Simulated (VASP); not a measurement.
Wanted: the native input for a VASP 6.6.1 run.

```
Task                   : single point
Functional             : r2SCAN
Potentials or basis    : VASP PAW PBE potentials, release 64 (Mg, Sb, Bi_d)
Cutoff                 : 520 eV
k mesh                 : 6 × 6 × 4
Occupations            : fermi-dirac, width 0.02 eV
Spin                   : no spin polarisation
Dipole correction      : no
Further INCAR settings : ALGO = Normal; EDIFF = 1e-06; NBANDS = 21
```

The system is Mg3BiSb.

```
CELL_PARAMETERS angstrom
4.66182 0.00000 0.00000
-2.33091 4.03725 0.00000
0.00000 0.00000 7.39455
ATOMIC_POSITIONS crystal
Mg 0.00000 0.00000 0.00499
Mg 0.33333 0.66667 0.36437
Mg 0.66667 0.33333 0.62709
Sb 0.66667 0.33333 0.22806
Bi 0.33333 0.66667 0.77549
```

The input as run:

POSCAR

```
Mg3BiSb
1.0
    4.6618183103      0.0000000000      0.0000000000
   -2.3309091552      4.0372530846      0.0000000000
    0.0000000000      0.0000000000      7.3945466943
Mg Sb Bi
3 1 1
Direct
    0.0000000000      0.0000000000      0.0049908370
    0.3333333333      0.6666666667      0.3643664175
    0.6666666667      0.3333333333      0.6270938858
    0.6666666667      0.3333333333      0.2280596406
    0.3333333333      0.6666666667      0.7754892191
```

INCAR.step1

```
ALGO     = Normal         # electronic algorithm
EDIFF    = 1E-4           # SCF threshold, eV
ENCUT    = 520            # plane-wave cutoff, eV
GGA      = PE             # functional
ISMEAR   = -1             # smearing method
LASPH    = True           # aspherical terms in the spheres
LCHARG   = False          # write CHGCAR
LREAL    = False          # projectors in reciprocal space
LWAVE    = True           # write WAVECAR
NBANDS   = 21             # bands
NELM     = 100            # most SCF steps
PREC     = Accurate       # precision mode
SIGMA    = 0.02           # smearing width, eV
```

INCAR.step2

```
ALGO     = Normal         # electronic algorithm
EDIFF    = 1E-6           # SCF threshold, eV
ENCUT    = 520            # plane-wave cutoff, eV
ISIF     = 2              # what is computed and relaxed
ISMEAR   = -1             # smearing method
ISTART   = 1            
LASPH    = True           # aspherical terms in the spheres
LCHARG   = True           # write CHGCAR
LELF     = True           # ELF
LMIXTAU  = True         
LREAL    = False          # projectors in reciprocal space
LVHAR    = True         
LWAVE    = False          # write WAVECAR
METAGGA  = R2SCAN         # meta-GGA
NBANDS   = 21             # bands
NELM     = 100            # most SCF steps
PREC     = Accurate       # precision mode
SIGMA    = 0.02           # smearing width, eV
```

KPOINTS

```
k-points
0
Gamma
  6 6 4
```

Potentials or basis: VASP PAW PBE potentials, release 64 (Mg, Sb, Bi_d).

Command:

```console
$ cat potpaw_PBE.64/Mg/POTCAR potpaw_PBE.64/Sb/POTCAR potpaw_PBE.64/Bi_d/POTCAR > POTCAR
$ cp INCAR.step1 INCAR
$ mpirun -np 1 vasp_std > vasp.out
$ cp INCAR.step2 INCAR
$ mpirun -np 1 vasp_std > vasp.out
```

Results of the run:

- Pressure: -1.4 GPa
- Largest force: 0.066 eV/Å
- Band gap on the k mesh: 0.56 eV (least direct gap 0.88 eV)

Caveat: the PAW data sets were made with another functional, which shifts forces and pressure a little; spin-orbit coupling is left out, which moves the levels of the heavy elements.

It took 6.4 min on 1 thread of Oxide Virtual Turin-like Processor, on a shared host, peak memory 0.29 GiB.
